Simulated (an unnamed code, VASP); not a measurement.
SnSe: VASP beside the unnamed code

INCAR

```
  PREC = Accurate
  ENCUT = 520
  EDIFF = 1E-6
  ISMEAR = 0
  SIGMA = 0.1
  LREAL = F
  LASPH = T
  NELM = 100
  ALGO = Normal
  ISIF = 2
  LWAVE = F
  LCHARG = T
  GGA = PE
  LELF = T
  LVHAR = T
  NBANDS = 28
```

KPOINTS

```
regular mesh
0
Gamma
  6 6 4
```

The input POSCAR:

```
SnSe
1.0
    4.4561829900      0.0000000000      0.0000000000
   -2.2280915000      3.8591676800      0.0000000000
    0.0000000000      0.0000000000      7.2694437500
Sn Se
2 2
Direct
    0.6666666700      0.3333333300      0.4999533600
    0.3333333300      0.6666666700      0.9999533600
    0.6666666700      0.3333333300      0.8759066500
    0.3333333300      0.6666666700      0.3759066500
```

Input for the unnamed code:

```yaml
crystal:
  lattice:
    - [4.45618299, 0.0, 0.0]
    - [-2.2280915, 3.85916768, 0.0]
    - [0.0, 0.0, 7.26944375]
  atoms:
    - { symbol: Sn, position: [0.66666667, 0.33333333, 0.49995336] }
    - { symbol: Sn, position: [0.33333333, 0.66666667, 0.99995336] }
    - { symbol: Se, position: [0.66666667, 0.33333333, 0.87590665] }
    - { symbol: Se, position: [0.33333333, 0.66666667, 0.37590665] }
basis:
  ecutwfc: 420
kpoints:
  mp_grid: { grid: [6, 6, 4] }
hamiltonian:
  xc: pbe
scf:
  occupations: { method: gaussian, width: 0.1 }
  lower_state_search: "off"
output:
  forces: true
  stress: true
  eigenvalues: true
```

Change from the starting cell: species swapped into the CdSe type (P6_3mc, No. 186).

Alike in both runs: task single point; functional PBE; k mesh 6 × 6 × 4; occupations gaussian, width 0.1 eV; no spin polarisation.

```csv
,VASP,unnamed code
version,VASP 6.6.1,unnamed code
potentials or method,"VASP PAW PBE potentials, release 64 (Sn_d, Se)","scalar-relativistic, plane waves, PAW"
plane-wave cutoff (eV),520,420
valence electrons in the cell,40,60
```

```tsv
	VASP	unnamed code	unnamed code less VASP
gap on the k mesh at the Fermi level (eV)	0.57	0.57	+0.004
least direct gap on the mesh (eV)	0.58	0.58	+0.005
pressure (GPa)	9.7	9.6	-0.02
traceless stress, the component that is largest in VASP (GPa)	-1.26	-1.26	+0.002
rms of the force components (eV/Å)	0.051	0.051	-0.0002
```

Atom by atom the forces differ by 0.000 eV/Å (rms over components). VASP's potentials hold 40 valence electrons a cell and the unnamed code's 60, so a difference there can come from the potentials and not from the codes.

How long it took:

|  | VASP | unnamed code |
| --- | --- | --- |
| wall time | not given | 5.5 s |
| run on | 1 core | 1 thread |
| processor | virtual AMD Turin | Intel Xeon 6975P-C (Granite Rapids) |
| launch command | `mpirun -np 1 vasp_std > vasp.out` | `dft run input.yaml --threads 1 --pin off --max-ram 2560MiB --backend cpu --events-out ev --progress --plain --runs-dir out` |

Each time is that of a single run on a shared host, so it is rough. A time includes anything else that the run computed. The unnamed code was a development build.
